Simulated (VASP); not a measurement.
Set up this calculation in VASP 6.6.1, as the native input.

```yaml
Task: single point
Functional: PBE
Potentials_or_basis: VASP PAW PBE potentials, release 64 (Be, Te)
Cutoff: 600 eV
k_mesh: 5 × 5 × 3
Occupations: gaussian, width 0.2 eV
Spin: no spin polarisation
Dipole_correction: no
Further_INCAR_settings: ALGO = Normal; EDIFF = 1e-06; NBANDS = 20
```

The structure of Be7Te lies in POSCAR:

```
Be7Te
1.0
    2.1908995232     -3.9361157460      0.0000000000
    2.1908995232      3.9361157460      0.0000000000
    0.0000000000      0.0000000000      5.6480409967
Be Te
7 1
Direct
    0.0000000000      0.5000000000      0.8143314319
    0.5000000000      0.0000000000      0.1856685681
    0.0000000000      0.5000000000      0.1856685681
    0.5000000000      0.0000000000      0.8143314319
    0.8213716916      0.1786283084      0.5000000000
    0.1786283084      0.8213716916      0.5000000000
    0.0000000000      0.0000000000      0.0000000000
    0.5000000000      0.5000000000      0.5000000000
```

The cell was generated, and may not be a known phase.

One way to write it, as run:

INCAR

```
SYSTEM = Be7Te
  ALGO = Normal
  EDIFF = 1E-6
  ENCUT = 600
  GGA = PE
  GGA_COMPAT = .False.
  ISIF = 2
  ISMEAR = 0
  LASPH = .True.
  LCHARG = .False.
  LREAL = .False.
  LWAVE = .False.
  NBANDS = 20
  NELM = 120
  PREC = Accurate
  SIGMA = 0.2
```

KPOINTS

```
k-points
0
Gamma
  5 5 3
  0 0 0
```

Potentials or basis: VASP PAW PBE potentials, release 64 (Be, Te).

Launch:

```bash
$ cat potpaw_PBE.64/Be/POTCAR potpaw_PBE.64/Te/POTCAR > POTCAR
$ mpirun -np 1 vasp_std > vasp.out
```

It gave:

```json
{
  "Pressure": "-0.1 GPa",
  "Largest force": "0.034 eV/Å",
  "Band gap on the k mesh": "zero (bands 10 and 11 overlap by 1.32 eV)"
}
```

Caveat: the k points lie up to 0.37 Å⁻¹ apart, too coarse for converged energies and pressures of a metal; spin-orbit coupling is left out, which moves the levels of the heavy elements.

Run time: 29 s on 1 thread of Intel Xeon 8481C, on a shared host, peak memory 0.25 GiB.
